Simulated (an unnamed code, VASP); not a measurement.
**Ru2Se in VASP and in the unnamed code**

Contents of INCAR:

```
PREC     = Accurate       # precision mode
ENCUT    = 500            # plane-wave cutoff, eV
EDIFF    = 1E-6           # SCF threshold, eV
ISMEAR   = -1             # smearing method
SIGMA    = 0.1            # smearing width, eV
LREAL    = F              # projectors in reciprocal space
LASPH    = T              # aspherical terms in the spheres
NELM     = 120            # most SCF steps
ALGO     = Normal         # electronic algorithm
ISIF     = 2              # what is computed and relaxed
LWAVE    = F              # write WAVECAR
LCHARG   = F              # write CHGCAR
GGA      = PE             # functional
NBANDS   = 43             # bands
GGA_COMPAT= F
```

Contents of KPOINTS:

```
Automatic mesh
0
Gamma
  8 8 8
```

File POSCAR:

```
Ru2Se
1.0
    0.0000000000      3.7067110000      3.7067110000
    3.7067110000      0.0000000000      3.7067110000
    3.7067110000      3.7067110000      0.0000000000
Se Ru
2 4
Direct
    0.0000000000      0.0000000000      0.0000000000
    0.2500000000      0.2500000000      0.2500000000
    0.6250000000      0.6250000000      0.6250000000
    0.1250000000      0.6250000000      0.6250000000
    0.6250000000      0.6250000000      0.1250000000
    0.6250000000      0.1250000000      0.6250000000
```

Input for the unnamed code:

```yaml
crystal:
  lattice:
    - [0.0, 3.706711, 3.706711]
    - [3.706711, 0.0, 3.706711]
    - [3.706711, 3.706711, 0.0]
  atoms:
    - { symbol: Se, position: [0.0, 0.0, 0.0] }
    - { symbol: Se, position: [0.25, 0.25, 0.25] }
    - { symbol: Ru, position: [0.625, 0.625, 0.625] }
    - { symbol: Ru, position: [0.125, 0.625, 0.625] }
    - { symbol: Ru, position: [0.625, 0.625, 0.125] }
    - { symbol: Ru, position: [0.625, 0.125, 0.625] }
  symmetry: { tolerance: 0.0003 }
kpoints:
  mp_grid: { grid: [8, 8, 8], shift: [0, 0, 0] }
  band_path:
    path:
      - [0.0, 0.0, 0.0]
      - [0.5, 0.0, 0.5]
      - [0.625, 0.25, 0.625]
      - [0.375, 0.375, 0.75]
      - [0.0, 0.0, 0.0]
      - [0.5, 0.5, 0.5]
      - [0.5, 0.25, 0.75]
      - [0.5, 0.0, 0.5]
    npoints: 8
magnetization:
  spin_polarized: false
scf:
  occupations: { method: fermi_dirac }
  lower_state_search: "off"
  max_iter: 200
hamiltonian:
  pseudopotentials: { kind: paw }
  xc: pbe
basis:
  ecutwfc: 420
  fft_grid_basis: typed
output:
  forces: true
  stress: true
  eigenvalues: true
  bader: true
  populations: true
  elf: true
  write_potential: true
  volumetric_format: npy
  dos:
    e_range: [-12, 8]
    de: 0.05
    projected: { site_lists: { Ru: [Ru], Se: [Se] } }
checkpoint:
  read: saved_state
```

Alike in both runs: task single point; functional PBE; k mesh 8 × 8 × 8; no spin polarisation.

|  | VASP | unnamed code |
| --- | --- | --- |
| version | VASP 6.6.1 | unnamed code |
| potentials or method | VASP PAW PBE potentials, release 64 (Se, Ru_pv) | PAW plane waves |
| plane-wave cutoff (eV) | 500 | 420 |
| occupations | fermi-dirac, width 0.1 eV | fermi-dirac |
| valence electrons in the cell | 68 | 96 |

```csv
,VASP,unnamed code,unnamed code less VASP
pressure (GPa),-5.8,-5.8,-0.02
```

VASP's potentials hold 68 valence electrons a cell and the unnamed code's 96, so a difference there can come from the potentials and not from the codes.
